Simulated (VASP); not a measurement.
# K8Ta7AgO24 (a cell with a defect) in VASP: single point with PBEsol

Aim: the single point of K8Ta7AgO24 (a cell with a defect) with PBEsol.

Program: VASP 6.6.1. These are calculated values, not measurements. Logs are shortened: lines on timing, memory, paths and dates and some standing lists are left out, and cuts for length are marked.

## 1. The cell of the first run

The cell holds a defect, 40 atoms: a = 7.971 Å, b = 7.971 Å, c = 7.971 Å, α = 90.00°, β = 90.00°, γ = 90.00°.

## 2. Single point, PBEsol, collinear spin

Contents of INCAR:

```
  ALGO = Normal
  EDIFF = 1E-6
  ENCUT = 520
  GGA = PS
  GGA_COMPAT = False
  ISIF = 2
  ISMEAR = -1
  ISPIN = 2
  ISYM = 0
  LASPH = True
  LCHARG = False
  LMAXMIX = 4
  LORBIT = 11
  LREAL = Auto
  LWAVE = False
  MAGMOM = 0 0 0 0 0 0 0 0 0.143 0 0 0 0 0 0 0 0.143 0.143 0 0 0 0 0 0 0.143 0 0 0 0.143 0 0 0 0.143 0 0.143 0 0 0 0 0
  NBANDS = 182
  NELECT = 305.0
  NELM = 200
  PREC = Accurate
  SIGMA = 0.05
```

Contents of KPOINTS:

```
Automatic mesh
0
Gamma
  1 1 1
  0.25 0.25 0.25
```

Contents of POSCAR:

```
K8Ta7AgO24
1.0
    7.9708780000      0.0000000000      0.0000000000
    0.0000000000      7.9708780000      0.0000000000
    0.0000000000      0.0000000000      7.9708780000
K Ag Ta O
8 1 7 24
Direct
    0.0031820000      0.0032400000      0.0038520000
    0.0029640000      0.0029450000      0.4971760000
    0.0030910000      0.4962470000      0.0037420000
    0.0030240000      0.4965720000      0.4973080000
    0.4965460000      0.0029160000      0.0035820000
    0.4964670000      0.0032430000      0.4971400000
    0.4966110000      0.4965510000      0.0037050000
    0.4963760000      0.4962520000      0.4970420000
    0.2497760000      0.2497420000      0.2504390000
    0.2497950000      0.2497490000      0.7504440000
    0.2497870000      0.7497380000      0.2504310000
    0.2498420000      0.7497460000      0.7504320000
    0.7497720000      0.2497370000      0.2504350000
    0.7497940000      0.2497750000      0.7504330000
    0.7497880000      0.7497370000      0.2504500000
    0.7498420000      0.7497760000      0.7504480000
    0.2491850000      0.2493120000      0.9915430000
    0.2503560000      0.2501720000      0.5093340000
    0.2497510000      0.7495530000      0.9990380000
    0.2497650000      0.7499220000      0.5018360000
    0.7495130000      0.2497130000      0.9989830000
    0.7500350000      0.2497300000      0.5019040000
    0.7497640000      0.7497250000      0.0000070000
    0.7497620000      0.7497360000      0.5008770000
    0.9909100000      0.2492630000      0.2498880000
    0.9982980000      0.2497370000      0.7501650000
    0.9983670000      0.7495440000      0.2504270000
    0.9993210000      0.7497240000      0.7504390000
    0.5086440000      0.2502070000      0.2510290000
    0.5012410000      0.2497500000      0.7507150000
    0.5011720000      0.7499390000      0.2504480000
    0.5001950000      0.7497340000      0.7504290000
    0.2493250000      0.9911060000      0.2500230000
    0.2497530000      0.9982450000      0.7502380000
    0.2502160000      0.5083730000      0.2508460000
    0.2497720000      0.5012320000      0.7506390000
    0.7495560000      0.9982460000      0.2504340000
    0.7497560000      0.9992830000      0.7504340000
    0.7500010000      0.5012200000      0.2504480000
    0.7497630000      0.5001850000      0.7504480000
```

Potentials or basis: VASP PAW PBE potentials, release 64 (K_sv, Ag, Ta_pv, O).

Command:

```bash
$ cat potpaw_PBE.64/K_sv/POTCAR potpaw_PBE.64/Ag/POTCAR potpaw_PBE.64/Ta_pv/POTCAR potpaw_PBE.64/O/POTCAR > POTCAR
$ mpirun -np 1 vasp_std > vasp.out
```

OUTCAR:

```text
EDIFF = 1E-6
   ENCUT = 520
   GGA = PS
   ISIF = 2
   ISMEAR = -1
   ISPIN = 2
   ISYM = 0
   LASPH = True
   LORBIT = 11
   LREAL = Auto
   NELECT = 305.0
   NELM = 200
   PREC = Accurate

 ion  position               nearest neighbor table
   1  0.003  0.003  0.004-  25 2.78  17 2.78  33 2.78  21 2.82  26 2.82  34 2.82  37 2.82  19 2.82
                            27 2.82  38 2.86  28 2.86  23 2.86   9 3.40  13 3.44  10 3.44  11 3.44
   2  0.003  0.003  0.497-  33 2.78  25 2.78  18 2.79  22 2.82  26 2.82  20 2.82  34 2.82  27 2.82
                            37 2.82  24 2.85  38 2.85  28 2.85   9 3.41  13 3.44  11 3.44  10 3.44
   3  0.003  0.496  0.004-  17 2.78  25 2.78  35 2.79  36 2.82  39 2.82  19 2.82  27 2.82  26 2.82
                            21 2.82  40 2.86  28 2.86  23 2.86   9 3.40  10 3.44  13 3.44  11 3.44
   4  0.003  0.497  0.497-  35 2.78  18 2.78  25 2.79  26 2.82  22 2.82  27 2.82  39 2.82  36 2.82
                            20 2.82  28 2.85  40 2.85  24 2.85   9 3.41  10 3.44  11 3.44  13 3.44
   5  0.497  0.003  0.004-  33 2.78  17 2.78  29 2.79  30 2.82  21 2.82  31 2.82  37 2.82  34 2.82
                            19 2.82  32 2.85  38 2.85  23 2.85   9 3.41  10 3.44  11 3.44  13 3.44
   6  0.496  0.003  0.497-  18 2.78  29 2.78  33 2.79  37 2.82  34 2.82  31 2.82  20 2.82  22 2.82
                            30 2.82  38 2.86  32 2.86  24 2.86   9 3.40  10 3.44  13 3.44  11 3.44
   7  0.497  0.497  0.004-  35 2.78  29 2.78  17 2.79  21 2.82  30 2.82  19 2.82  36 2.82  31 2.82
                            39 2.82  23 2.85  40 2.85  32 2.85   9 3.41  13 3.44  11 3.44  10 3.44
   8  0.496  0.496  0.497-  29 2.78  18 2.78  35 2.78  30 2.82  22 2.82  36 2.82  39 2.82  20 2.82
                            31 2.82  40 2.86  32 2.86  24 2.86   9 3.40  10 3.44  13 3.44  11 3.44
   9  0.250  0.250  0.250-  35 2.06  33 2.06  25 2.06  29 2.06  18 2.06  17 2.06   1 3.40   8 3.40
[... 37 lines left out ...]
  39  0.750  0.501  0.250-  15 1.98  13 2.00   3 2.82   4 2.82   7 2.82   8 2.82
  40  0.750  0.500  0.750-  16 1.99  14 2.00   4 2.85   7 2.85   3 2.86   8 2.86

IMPORTANT INFORMATION: All symmetrisations will be switched off!
NOSYMM: (Re-)initialisation of all symmetry stuff for point group C_1.

----------------------------------------------------------------------------------------

                                     Primitive cell

  volume of cell :     506.4289

  direct lattice vectors                    reciprocal lattice vectors
     7.970878000  0.000000000  0.000000000     0.125456694  0.000000000  0.000000000
     0.000000000  7.970878000  0.000000000     0.000000000  0.125456694  0.000000000
     0.000000000  0.000000000  7.970878000     0.000000000  0.000000000  0.125456694

  length of vectors
     7.970878000  7.970878000  7.970878000     0.125456694  0.125456694  0.125456694

  position of ions in fractional coordinates (direct lattice)
     0.003182000  0.003240000  0.003852000
     0.002964000  0.002945000  0.497176000
     0.003091000  0.496247000  0.003742000
     0.003024000  0.496572000  0.497308000
     0.496546000  0.002916000  0.003582000
     0.496467000  0.003243000  0.497140000
[... 32 lines left out ...]
     0.750001000  0.501220000  0.250448000
     0.749763000  0.500185000  0.750448000

  ion indices of the primitive-cell ions
   primitive index   ion index
                 1           1
                 2           2
                 3           3
                 4           4
                 5           5
                 6           6
[... 32 lines left out ...]
                39          39
                40          40

----------------------------------------------------------------------------------------

 KPOINTS: Automatic mesh

Automatic generation of k-mesh.
 Grid dimensions read from file:
 generate k-points for:    1    1    1

 Generating k-lattice:

  Cartesian coordinates                     Fractional coordinates (reciprocal lattice)
     0.125456694  0.000000000  0.000000000     1.000000000  0.000000000  0.000000000
     0.000000000  0.125456694  0.000000000     0.000000000  1.000000000  0.000000000
     0.000000000  0.000000000  0.125456694     0.000000000  0.000000000  1.000000000

  Length of vectors
     0.125456694  0.125456694  0.125456694

  Shift w.r.t. Gamma in fractional coordinates (k-lattice)
     0.250000000  0.250000000  0.250000000

 Subroutine IBZKPT returns following result:
 ===========================================

 Found      4 irreducible k-points:

 Following reciprocal coordinates:
            Coordinates               Weight
  0.250000  0.250000  0.250000      2.000000
 -0.250000  0.250000  0.250000      2.000000
 -0.250000 -0.250000  0.250000      2.000000
  0.250000 -0.250000  0.250000      2.000000
   k-points           NKPTS =      4   k-points in BZ     NKDIM =      4   number of bands    NBANDS=    182
   number of dos      NEDOS =    301   number of ions     NIONS =     40
   total plane-waves  NPLWV = 216000
   dimension x,y,z NGX =    60 NGY =   60 NGZ =   60
   dimension x,y,z NGXF=   120 NGYF=  120 NGZF=  120
   ions per type =               8   1   7  24
   NGX,Y,Z   is equivalent  to a cutoff of  12.51, 12.51, 12.51 a.u.
   NGXF,Y,Z  is equivalent  to a cutoff of  25.03, 25.03, 25.03 a.u.
 SYSTEM =  unknown system
   PREC   = accura    normal or accurate (medium, high low for compatibility)
   ISTART =      0    job   : 0-new  1-cont  2-samecut
   ICHARG =      2    charge: 1-file 2-atom 10-const
   ISPIN  =      2    spin polarized calculation?
   LNONCOLLINEAR =      F non collinear calculations
   LSORBIT =      F    spin-orbit coupling
   LASPH  =      T    aspherical Exc in radial PAW
   ENCUT  =  520.0 eV  38.22 Ry    6.18 a.u.  14.82 14.82 14.82*2*pi/ulx,y,z
   NELM   =    200;   NELMIN=  2; NELMDL= -5     # of ELM steps
   EDIFF  = 0.1E-05   stopping-criterion for ELM
   LREAL  =      T    real-space projection
   EDIFFG = 0.1E-04   stopping-criterion for IOM
   NSW    =      0    number of steps for IOM
   IBRION =     -1    ionic relax: 0-MD 1-quasi-New 2-CG
   NFREE  =      0    steps in history (QN), initial steepest desc. (CG)
   ISIF   =      2    stress and relaxation
   ISYM   =      0    0-nonsym 1-usesym 2-fastsym
   POTIM  = 0.5000    time-step for ionic-motion
   TEBEG  =    0.0;   TEEND  =   0.0 temperature during run
   PSTRESS=    0.0 pullay stress
   NELECT =     305.0000    total number of electrons
   NUPDOWN=      -1.0000    fix difference up-down
   EMIN   =  10.00;   EMAX   =-10.00  energy-range for DOS
   EFERMI =   0.00;   METHOD = LEGACY
   ISMEAR =    -1;   SIGMA  =   0.05  broadening in eV -4-tet -1-fermi 0-gaus
   EFERMI_NEDOS =   21; number of points for ismear=-14 and -15
   IALGO  =     38    algorithm
   IMIX   =      4    mixing-type and parameters
     AMIX     =   0.40;   BMIX     =  1.00
     AMIX_MAG =   1.60;   BMIX_MAG =  1.00
  volume/ion in A,a.u.               =      12.66        85.44
  Fermi-wavevector in a.u.,A,eV,Ry     =   1.382511  2.612567 26.005316  1.911337
  Thomas-Fermi vector in A             =   2.507196
   LORBIT       =     11    0 simple, 1 ext, 2 COOP (PROOUT), +10 PAW based schemes
   GGA     = PS    functional components
   LHFCALC =     F    Hartree Fock is set to
   AEXX    =    0.0000 exact exchange contribution
   IVDW    =     0    specifies the selected vdW correction
   LEPSILON=     F    determine dielectric tensor
   LRPA    =     F    only Hartree local field effects (RPA)
 spin polarized calculation
  energy-cutoff  :      520.00
  volume of cell :      506.43
 maximum number of plane-waves:     13601
   NGX = 29   NGY = 29   NGZ = 29

 number of electron     304.9999859 magnetization       0.9978718

 Free energy of the ion-electron system (eV)
  ---------------------------------------------------
  ext. energy  EPLUGINS =         0.00000000
  ---------------------------------------------------
  free energy    TOTEN  =      -319.34175501 eV

  energy without entropy =     -319.27195302  energy(sigma->0) =     -319.30685402

 E-fermi :   2.1613     XC(G=0): -11.1585

 val. band max:        2.1599094253   @ k =   0.2500   0.2500   0.2500
 cond. band min:       2.1628609359   @ k =   0.2500  -0.2500   0.2500
 fundamental gap:      0.0029515107
 Fermi energy:         2.1613033058

 spin component 1

 k-point     1 :       0.2500    0.2500    0.2500
  band No.  band energies     occupation
      1     -32.3659      1.00000
      2     -32.3657      1.00000
      3     -32.3656      1.00000
      4     -32.3310      1.00000
      5     -32.3264      1.00000
      6     -32.3258      1.00000
[... 657 lines left out ...]
    163       6.5267      0.00000
    164       6.5587      0.00000
 Fermi energy:         2.1613033058

 spin component 2

 k-point     1 :       0.2500    0.2500    0.2500
  band No.  band energies     occupation
      1     -32.3659      1.00000
      2     -32.3657      1.00000
      3     -32.3656      1.00000
      4     -32.3108      1.00000
      5     -32.3056      1.00000
      6     -32.3048      1.00000
[... 657 lines left out ...]
    163       6.5269      0.00000
    164       6.5588      0.00000
 [bands above 164 left out]

------------------------ aborting loop because EDIFF is reached ----------------------------------------

  FORCE on cell =-STRESS in cart. coord.  units (eV):
  Direction    XX          YY          ZZ          XY          YZ          ZX
  --------------------------------------------------------------------------------------
  -------------------------------------------------------------------------------------
  Total       14.0135760     13.8136963     14.0311632      0.0432016      0.0414324      0.0511612
  in kB       44.3344240     43.7020690     44.3900641      0.1366760      0.1310786      0.1618576
  external PRESSURE =      44.1421857 kB  Pullay stress =       0.0000000 kB

 VOLUME and BASIS-vectors are now :
 -----------------------------------------------------------------------------
  energy-cutoff  :      520.00
  volume of cell :      506.43
      direct lattice vectors                 reciprocal lattice vectors
     7.970878000  0.000000000  0.000000000     0.125456694  0.000000000  0.000000000
     0.000000000  7.970878000  0.000000000     0.000000000  0.125456694  0.000000000
     0.000000000  0.000000000  7.970878000     0.000000000  0.000000000  0.125456694

 POSITION                                       TOTAL-FORCE (eV/Angst)
 -----------------------------------------------------------------------------------
      0.02536      0.02583      0.03070        -0.003041     -0.006149      0.000357
      0.02363      0.02347      3.96293         0.005453      0.006246     -0.003209
      0.02464      3.95552      0.02983         0.002642     -0.000743      0.006483
      0.02410      3.95811      3.96398         0.003664     -0.010141     -0.005630
      3.95791      0.02324      0.02855        -0.006331      0.005909      0.010009
      3.95728      0.02585      3.96264        -0.004966     -0.002239     -0.002600
[... 32 lines left out ...]
      5.97817      3.99516      1.99629        -0.006402     -0.014430     -0.002319
      5.97627      3.98691      5.98173         0.001526     -0.005860     -0.001039
 -----------------------------------------------------------------------------------
    total drift:                               -0.004724     -0.006102      0.013236

  FREE ENERGIE OF THE ION-ELECTRON SYSTEM (eV)
  ---------------------------------------------------
  free  energy   TOTEN  =      -319.3417550129 eV

  energy  without entropy=     -319.2719530210  energy(sigma->0) =     -319.30685402

 total charge

# of ion       s       p       d       tot
------------------------------------------
    1        1.960   5.588   0.051   7.600
    2        1.960   5.588   0.051   7.599
    3        1.960   5.588   0.051   7.599
    4        1.960   5.588   0.051   7.599
    5        1.960   5.588   0.051   7.599
    6        1.960   5.588   0.051   7.599
[... 32 lines left out ...]
   39        1.558   3.509   0.000   5.067
   40        1.558   3.505   0.000   5.064
--------------------------------------------------
tot         56.030 173.527  24.231 253.787

 magnetization (x)

# of ion       s       p       d       tot
------------------------------------------
    1       -0.000  -0.000  -0.000  -0.000
    2       -0.000  -0.000  -0.000  -0.000
    3       -0.000  -0.000  -0.000  -0.000
    4       -0.000  -0.000  -0.000  -0.000
    5       -0.000  -0.000  -0.000  -0.000
    6       -0.000  -0.000  -0.000  -0.000
[... 32 lines left out ...]
   39       -0.000   0.001   0.000   0.001
   40       -0.000  -0.000   0.000  -0.000
--------------------------------------------------
tot          0.032   0.579   0.357   0.967
```

Wall time 39 min (1 thread of AMD EPYC 7R13, shared host); peak memory 0.97 GiB.

What came out:

```
Free energy                                           : -319.3418 eV
Largest force                                         : 0.120 eV/Å
Net moment                                            : 1.00 μB per cell
Site moments                                          : K -0.00; Ag +0.34; Ta +0.02, -0.00 (each value once); O +0.10, +0.00, -0.00, +0.09 (each value once) μB
Valence electrons inside the program's atomic spheres : K 7.60; Ag 9.81; Ta 8.89, 8.84, 8.82 (each value once); O 5.00, 5.07, 5.06 (each value once)
```

Forces on the atoms (eV/Å):
```
K   -0.003 -0.006  0.000
K    0.005  0.006 -0.003
K    0.003 -0.001  0.006
K    0.004 -0.010 -0.006
K   -0.006  0.006  0.010
K   -0.005 -0.002 -0.003
K   -0.009 -0.009  0.007
K    0.001  0.003  0.005
Ag   0.001  0.001 -0.003
Ta  -0.001 -0.001  0.000
Ta  -0.001  0.000  0.002
Ta  -0.002 -0.001  0.002
Ta   0.001 -0.001  0.002
Ta  -0.002 -0.001  0.001
Ta  -0.001  0.000  0.001
Ta  -0.003 -0.002  0.001
O    0.021  0.016  0.117
O   -0.021 -0.015 -0.117
O    0.002  0.007  0.005
O   -0.001 -0.006 -0.008
O    0.010  0.002  0.011
O   -0.008 -0.001 -0.012
O    0.001  0.002  0.004
O    0.001  0.001 -0.006
O    0.115  0.018  0.020
O    0.017  0.001  0.008
O    0.008  0.007  0.000
O    0.008  0.001 -0.002
O   -0.115 -0.016 -0.022
O   -0.014 -0.001 -0.010
O   -0.007 -0.006 -0.003
O   -0.003  0.002  0.000
O    0.018  0.095  0.014
O    0.000  0.017  0.006
O   -0.017 -0.093 -0.017
O    0.000 -0.015 -0.008
O    0.007  0.015  0.000
O    0.001  0.008 -0.001
O   -0.006 -0.014 -0.002
O    0.002 -0.006 -0.001
```

Caveat: the k points lie up to 0.39 Å⁻¹ apart; the cell carries a net charge on a neutralising background, which shifts energy and pressure; the cell is charged against a uniform background, so pressure and absolute levels hang on convention; the PAW data sets were made with another functional, which shifts forces and pressure a little; spin-orbit coupling is left out, which moves the levels of the heavy elements.
